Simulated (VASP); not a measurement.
# As (Cmce) in VASP: vibrations by perturbation theory with PBE

Aim: the vibrations by perturbation theory of As with PBE.

Program: VASP 6.6.1. These are calculated values, not measurements. Logs are shortened: lines on timing, memory, paths and dates and some standing lists are left out, and cuts for length are marked.

**1. The cell of the first run**

It takes space group Cmce (No. 64, orthorhombic). Conventional cell: a = 3.650 Å, b = 11.000 Å, c = 4.470 Å, α = 90.00°, β = 90.00°, γ = 90.00°. Within 3.4 Å of As (site symmetry m) lie 5 As at 2.48 to 3.32 Å.

**2. Vibrations by perturbation theory, PBE**

Contents of INCAR:

```
PREC = Accurate ; ENCUT = 520
EDIFF = 1E-8 ; ISMEAR = -1
SIGMA = 0.05 ; LREAL = False
LASPH = True ; NELM = 100
ALGO = Normal ; ISIF = 2
LWAVE = False ; LCHARG = True
GGA = PE ; NBANDS = 18
IBRION = 8 ; NSW = 1
```

Contents of KPOINTS:

```
Automatic mesh
0
Gamma
  8 8 6
```

Contents of POSCAR:

```
As
1.0
    1.8250000000     -5.5000000000      0.0000000000
    1.8250000000      5.5000000000      0.0000000000
    0.0000000000      0.0000000000      4.4700000000
As
4
Direct
    0.3900000000      0.6100000000      0.5600000000
    0.8900000000      0.1100000000      0.9400000000
    0.6100000000      0.3900000000      0.4400000000
    0.1100000000      0.8900000000      0.0600000000
```

Potentials or basis: VASP PAW PBE potentials, release 64 (As).

Launch:

```console
cat potpaw_PBE.64/As/POTCAR > POTCAR
mpirun -np 1 vasp_std > vasp.out
```

OUTCAR:

```text
PREC = Accurate
   ENCUT = 520
   EDIFF = 1E-8
   ISMEAR = -1
   LREAL = False
   LASPH = True
   NELM = 100
   ISIF = 2
   GGA = PE
   IBRION = 8
   NSW = 1

 ion  position               nearest neighbor table
   1  0.390  0.610  0.560-   3 2.48   2 2.49   2 2.49
   2  0.890  0.110  0.940-   4 2.48   1 2.49   1 2.49
   3  0.610  0.390  0.440-   1 2.48   4 2.49   4 2.49
   4  0.110  0.890  0.060-   2 2.48   3 2.49   3 2.49

  LATTYP: Found a base centered orthorhombic cell.
 ALAT       =     3.6500000000
 B/A-ratio  =     3.0136986301
 C/A-ratio  =     1.2246575342

  Lattice vectors:

 A1 = (   1.8250000000,  -5.5000000000,   0.0000000000)
 A2 = (   1.8250000000,   5.5000000000,   0.0000000000)
 A3 = (   0.0000000000,   0.0000000000,   4.4700000000)

Analysis of symmetry for initial positions (statically):
=====================================================================
 Subroutine PRICEL returns:
 Original cell was already a primitive cell.

 Routine SETGRP: Setting up the symmetry group for a
 base centered orthorhombic supercell.

 Subroutine GETGRP returns: Found  8 space group operations
 (whereof  4 operations were pure point group operations)
 out of a pool of  8 trial point group operations.

The static configuration has the point symmetry C_2h.
 The point group associated with its full space group is D_2h.

Analysis of symmetry for dynamics (positions and initial velocities):
=====================================================================
 Subroutine PRICEL returns:
 Original cell was already a primitive cell.

 Routine SETGRP: Setting up the symmetry group for a
 base centered orthorhombic supercell.

 Subroutine GETGRP returns: Found  8 space group operations
 (whereof  4 operations were pure point group operations)
 out of a pool of  8 trial point group operations.

The dynamic configuration has the point symmetry C_2h.
 The point group associated with its full space group is D_2h.

 Subroutine INISYM returns: Found  8 space group operations
 (whereof  4 operations are pure point group operations),
 and found     1 'primitive' translations

----------------------------------------------------------------------------------------

                                     Primitive cell

  volume of cell :      89.7353

  direct lattice vectors                    reciprocal lattice vectors
     1.825000000 -5.500000000  0.000000000     0.273972603 -0.090909091  0.000000000
     1.825000000  5.500000000  0.000000000     0.273972603  0.090909091  0.000000000
     0.000000000  0.000000000  4.470000000     0.000000000  0.000000000  0.223713647

  length of vectors
     5.794879205  5.794879205  4.470000000     0.288661480  0.288661480  0.223713647

  position of ions in fractional coordinates (direct lattice)
     0.390000000  0.610000000  0.560000000
     0.890000000  0.110000000  0.940000000
     0.610000000  0.390000000  0.440000000
     0.110000000  0.890000000  0.060000000

[... 124 lines left out ...]
  free energy    TOTEN  =       -18.54662379 eV

  energy without entropy =      -18.54391942  energy(sigma->0) =      -18.54527161

 E-fermi :   4.8162     XC(G=0):  -9.7540

 val. band max:        4.7931773698   @ k =   0.5000   0.5000   0.3333
 cond. band min:       4.8565613483   @ k =   0.5000   0.3750   0.0000
 fundamental gap:      0.0633839785
 Fermi energy:         4.8161888380

 k-point     1 :       0.0000    0.0000    0.0000
  band No.  band energies     occupation
      1      -9.9728      2.00000
      2      -7.2019      2.00000
      3      -4.5783      2.00000
      4      -1.2391      2.00000
      5      -1.1988      2.00000
      6       0.5062      2.00000
[... 481 lines left out ...]
      5      -0.4195      2.00000
      6       0.0634      2.00000
[... 10 lines left out ...]
     17      11.0338      0.00000
     18      12.2567      0.00000

 [... further k-points ...]
[... 5 lines left out ...]
  --------------------------------------------------------------------------------------
  -------------------------------------------------------------------------------------
  Total        2.3735595      1.7931912      1.4195263      0.0000000     -0.0000000      0.0000000
  in kB       42.3786993     32.0165182     25.3449221      0.0000000     -0.0000000      0.0000000
  external PRESSURE =      33.2467132 kB  Pullay stress =       0.0000000 kB

 VOLUME and BASIS-vectors are now :
 -----------------------------------------------------------------------------
  energy-cutoff  :      520.00
  volume of cell :       89.74
      direct lattice vectors                 reciprocal lattice vectors
     1.825000000 -5.500000000  0.000000000     0.273972603 -0.090909091  0.000000000
     1.825000000  5.500000000  0.000000000     0.273972603  0.090909091  0.000000000
     0.000000000  0.000000000  4.470000000     0.000000000  0.000000000  0.223713647

 POSITION                                       TOTAL-FORCE (eV/Angst)
 -----------------------------------------------------------------------------------
      1.82500      1.21000      2.50320         0.000000      0.167128      0.000511
      1.82500     -4.29000      4.20180         0.000000      0.167128     -0.000511
      1.82500     -1.21000      1.96680         0.000000     -0.167128     -0.000511
      1.82500      4.29000      0.26820         0.000000     -0.167128      0.000511
 -----------------------------------------------------------------------------------
    total drift:                               -0.000000      0.000000     -0.000000

  FREE ENERGIE OF THE ION-ELECTRON SYSTEM (eV)
  ---------------------------------------------------
  free  energy   TOTEN  =       -18.5466237905 eV

  energy  without entropy=      -18.5439194201  energy(sigma->0) =      -18.54527161

[... ionic steps 2 to 3 ...]

--------------------------------------- Ionic step        4  -------------------------------------------

------------------------ aborting loop because EDIFF is reached ----------------------------------------

--------------------------------------- Ionic step        5  -------------------------------------------

------------------------ aborting loop because EDIFF is reached ----------------------------------------

--------------------------------------- Ionic step        6  -------------------------------------------

 Free energy of the ion-electron system (eV)
  ---------------------------------------------------
  ---------------------------------------------------
  free energy    TOTEN  =        -0.04488187 eV

  energy without entropy =       -0.04488393

------------------------ aborting loop because EDIFF is reached ----------------------------------------

 INTERNAL STRAIN TENSOR  FOR ION    1  DIRECTION 3   (eV/Angst):
 -----------------------------------------------------------------------------
     5.04136  0.00000  0.00000
     0.00000 -1.35099 -3.71719
     0.00000 -3.70375 12.37964

 INTERNAL STRAIN TENSOR FOR ION    4 for displacements in x,y,z  (eV/Angst):
          X           Y           Z          XY          YZ          ZX
  --------------------------------------------------------------------------------
  x     0.00000     0.00000     0.00000     2.79429     0.00000     9.47910
  y     1.99630    14.63954     2.49152     0.00000     0.58585     0.00000
  z     5.04136    -1.35099    12.37964     0.00000     3.70375     0.00000

 SECOND DERIVATIVES (NOT SYMMETRIZED)
 ------------------------------------
               1X          1Y          1Z          2X          2Y          2Z          3X          3Y          3Z          4X          4Y          4Z
  1X    -7.218412    0.000000    0.000000    6.123543    0.000000    0.000000    0.439675    0.000000    0.000000    0.655193    0.000000    0.000000
  1Y     0.000000   -7.357799   -0.074500    0.000000    0.370764    0.504417    0.000000    7.517412    0.075381    0.000000   -0.530377   -0.505298
  1Z     0.000000   -0.071405   -9.662740    0.000000   -0.499908    8.002708    0.000000    0.071134    0.155524    0.000000    0.500179    1.504508
  2X     6.123543    0.000000    0.000000   -7.218412    0.000000    0.000000    0.655193    0.000000    0.000000    0.439675    0.000000    0.000000
  2Y     0.000000    0.370764   -0.504417    0.000000   -7.357799    0.074500    0.000000   -0.530377    0.505298    0.000000    7.517412   -0.075381
  2Z     0.000000    0.499908    8.002708    0.000000    0.071405   -9.662740    0.000000   -0.500179    1.504508    0.000000   -0.071134    0.155524
  3X     0.439675    0.000000    0.000000    0.655193    0.000000    0.000000   -7.218412    0.000000    0.000000    6.123543    0.000000    0.000000
  3Y     0.000000    7.517412    0.075381    0.000000   -0.530377   -0.505298    0.000000   -7.357799   -0.074500    0.000000    0.370764    0.504417
  3Z     0.000000    0.071134    0.155524    0.000000    0.500179    1.504508    0.000000   -0.071405   -9.662740    0.000000   -0.499908    8.002708
  4X     0.655193    0.000000    0.000000    0.439675    0.000000    0.000000    6.123543    0.000000    0.000000   -7.218412    0.000000    0.000000
  4Y     0.000000   -0.530377    0.505298    0.000000    7.517412   -0.075381    0.000000    0.370764   -0.504417    0.000000   -7.357799    0.074500
  4Z     0.000000   -0.500179    1.504508    0.000000   -0.071134    0.155524    0.000000    0.499908    8.002708    0.000000    0.071405   -9.662740

 Eigenvectors and eigenvalues of the dynamical matrix
 ----------------------------------------------------

   1 f  =    7.875674 THz    49.484318 2PiTHz  262.704202 cm-1    32.571155 meV
             X         Y         Z           dx          dy          dz
      1.825000  1.210000  2.503200    -0.000000    0.000023   -0.500000
      1.825000 -4.290000  4.201800     0.000000    0.000023    0.500000
      1.825000 -1.210000  1.966800    -0.000000    0.000023   -0.500000
      1.825000  4.290000  0.268200     0.000000    0.000023    0.500000
[... 71 lines left out ...]
  12 f/i=    1.020458 THz     6.411727 2PiTHz   34.038817 cm-1     4.220273 meV
             X         Y         Z           dx          dy          dz
      1.825000  1.210000  2.503200    -0.000000    0.500000   -0.000425
      1.825000 -4.290000  4.201800    -0.000000   -0.500000   -0.000425
      1.825000 -1.210000  1.966800    -0.000000    0.500000   -0.000425
      1.825000  4.290000  0.268200    -0.000000   -0.500000   -0.000425

--------------------------------------------------------------------------------------------------------

 ELASTIC MODULI CONTR FROM IONIC RELAXATION (kBar)
 Direction    XX          YY          ZZ          XY          YZ          ZX
 --------------------------------------------------------------------------------
 XX        -139.6809   -146.0367   -313.8562      0.0000      0.0000      0.0000
 YY        -146.0367  -1095.4090   -178.3751      0.0000      0.0000      0.0000
 ZZ        -313.8562   -178.3751   -729.0112      0.0000      0.0000      0.0000
 XY           0.0000      0.0000      0.0000   -254.6594     -0.0000      0.0000
 YZ           0.0000      0.0000      0.0000     -0.0000   -295.7181     -0.0000
 ZX           0.0000      0.0000      0.0000      0.0000     -0.0000   -488.8719
 --------------------------------------------------------------------------------
```

Run time: 21 min. Hardware: 1 thread of Intel Xeon 8259CL, shared host; peak memory 0.75 GiB.

What came out:

* Highest phonon frequency at Γ: 263 cm⁻¹
* Most unstable mode: 34i cm⁻¹

Phonon frequencies in cm⁻¹ (negative: imaginary):
| q point | frequencies |
| --- | --- |
| (0.000, 0.000, 0.000) | -34 0 0 0 89 109 218 221 222 240 247 263 |

Caveat: the cell stands under pressure or tension, which shifts response properties; some modes are imaginary.
